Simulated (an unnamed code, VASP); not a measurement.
RbBr in VASP and in the unnamed code

```
Rb Br
1.0
     4.90926    0.00000    0.00000
    -2.45463    4.25154    0.00000
     0.00000    0.00000   20.73649
Rb Br
5 5
Cartesian
  0.0000 0.0000 -0.0397
  0.0000 2.8344 4.1870
  0.0000 0.0000 8.3478
  2.4546 1.4172 12.4419
  0.0000 2.8344 16.5360
  2.4546 1.4172 2.0736
  2.4546 1.4172 6.2988
  0.0000 2.8344 10.3953
  0.0000 0.0000 14.4885
  2.4546 1.4172 18.5850
```

Alike in both runs: functional PBE; k mesh 6 × 6 × 2; occupations gaussian, width 0.02 eV; no spin polarisation.

The unnamed code relaxed the structure, and its values are those at the end. VASP's run is a single point on that final structure, the one shown.

|  | VASP | unnamed code |
| --- | --- | --- |
| version | VASP 6.6.1 | unnamed code |
| potentials or method | VASP PAW PBE potentials, release 64 (Rb_sv, Br) | scalar-relativistic, plane waves, PAW |
| plane-wave cutoff (eV) | 520 | 420 |
| valence electrons in the cell | 80 | 80 |

```csv
,VASP,unnamed code,unnamed code less VASP
gap on the k mesh at the Fermi level (eV),4.00,4.00,+0.001
least direct gap on the mesh (eV),4.00,4.00,+0.001
pressure (GPa),0.0,0.0,-0.02
```

The functional is the same, so the differences come from potentials, cutoffs and numerics.

Run times:

- unnamed code: 33 s of wall time on 1 thread of an AMD EPYC 9R45 (Zen 5), started by `dft run input.yaml --threads 1 --pin off --max-ram 2560MiB --backend cpu --events-out ev --progress --plain --runs-dir out`.

Each run was timed once on a host shared with other jobs, which can slow it. The unnamed code's time covers its whole relaxation, of 4 steps. The unnamed code was a development build. These times show the scale of the cost.
